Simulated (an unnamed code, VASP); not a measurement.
**One calculation of ZnS, two programs**

INCAR

```
PREC = Accurate
ENCUT = 520
EDIFF = 1E-6
ISMEAR = -1
SIGMA = 0.05
LREAL = F
LASPH = T
NELM = 60
ALGO = Normal
ISIF = 2
LWAVE = F
LCHARG = F
GGA = PE
NBANDS = 26
```

KPOINTS

```
Automatic mesh
0
Gamma
  10 10 6
```

Contents of POSCAR:

```
ZnS
1.0
    3.5526605330      0.0000000000      0.0000000000
   -1.7763302665      3.0766942726      0.0000000000
    0.0000000000      0.0000000000      5.9093264903
Zn S
2 2
Direct
    0.3333333333      0.6666666667      0.0030793328
    0.6666666667      0.3333333333      0.5030793328
    0.3333333333      0.6666666667      0.3729206672
    0.6666666667      0.3333333333      0.8729206672
```

Input for the unnamed code:

```yaml
crystal:
  lattice:
    - [3.552660533, 0.0, 0.0]
    - [-1.7763302665, 3.0766942726, 0.0]
    - [0.0, 0.0, 5.9093264903]
  atoms:
    - { symbol: Zn, position: [0.3333333333, 0.6666666667, 0.0030793328] }
    - { symbol: Zn, position: [0.6666666667, 0.3333333333, 0.5030793328] }
    - { symbol: S, position: [0.3333333333, 0.6666666667, 0.3729206672] }
    - { symbol: S, position: [0.6666666667, 0.3333333333, 0.8729206672] }
kpoints:
  mp_grid: { grid: [10, 10, 6] }
scf:
  occupations: { method: fermi_dirac, width: 0.05 }
hamiltonian:
  xc: pbe
  pseudopotentials: { kind: all_electron, lapw: { basis_error: 0.001 } }
output:
  forces: true
  stress: true
  eigenvalues: true
  populations: true
```

Change from the starting cell: volume scaled by 0.8, LAPW.

Alike in both runs: task single point; functional PBE; k mesh 10 × 10 × 6; occupations fermi-dirac, width 0.05 eV; no spin polarisation.

|  | VASP | unnamed code |
| --- | --- | --- |
| version | VASP 6.6.1 | unnamed code |
| potentials or method | VASP PAW PBE potentials, release 64 (Zn, S), cutoff 520 eV | all-electron LAPW, scalar-relativistic |

```csv
,VASP,unnamed code,unnamed code less VASP
gap on the k mesh at the Fermi level (eV),3.07,3.05,-0.017
pressure (GPa),25.5,25.2,-0.31
```

The unnamed code ran all-electron here, and VASP with PAW potentials.

Run times:

- unnamed code: 74 s of wall time on 1 thread of an Intel Xeon Platinum 8375C (Ice Lake), started by `dft run input.yaml --threads 1 --pin off --max-ram 3072MiB --backend cpu --events-out ev --progress --plain --runs-dir out`.

Each run was timed once on a host shared with other jobs, which can slow it. A run may also have computed things that aren't shown. The unnamed code was a development build. These times show the scale of the cost.
